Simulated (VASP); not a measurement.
PtICl, 3 atoms in the cell. Symmetry: P3m1, No. 156, trigonal system. Conventional cell: a = 4.045 Å, b = 4.045 Å, c = 6.482 Å, α = 90.00°, β = 90.00°, γ = 120.00°. Pt (site symmetry 3m) has 1 Cl at 2.31 Å and 3 I at 2.64 Å within 3.0 Å. Within 3.5 Å of I (site symmetry 3m) lie 3 Pt at 2.64 Å. Cl (site symmetry 3m) has 1 Pt at 2.31 Å within 3.0 Å. 

| Quantity | Value |
| --- | --- |
| Program | VASP 6.6.1 |
| Task | single point |
| Functional | PBE |
| Potentials or basis | VASP PAW PBE potentials, release 64 (Pt, I, Cl) |
| Cutoff | 520 eV |
| k mesh | 4 × 4 × 2 |
| Occupations | gaussian, width 0.15 eV |
| Spin | no spin polarisation |
| Dipole correction | no |
| Further INCAR settings | ALGO = Normal; EDIFF = 1e-06; NBANDS = 19 |

Potentials or basis: VASP PAW PBE potentials, release 64 (Pt, I, Cl).

Command:

```console
$ cat potpaw_PBE.64/Pt/POTCAR potpaw_PBE.64/I/POTCAR potpaw_PBE.64/Cl/POTCAR > POTCAR
$ mpirun -np 1 vasp_std > vasp.out
```

Hardware: 1 thread of Intel Xeon 8259CL, with other jobs on the host.

**Question.** Estimate the wall time of this run.

**Answer.** Wall time 35 s on 1 thread of Intel Xeon 8259CL (shared host), peak memory 0.2 GiB. Counts: scf iterations 15, k points 8.
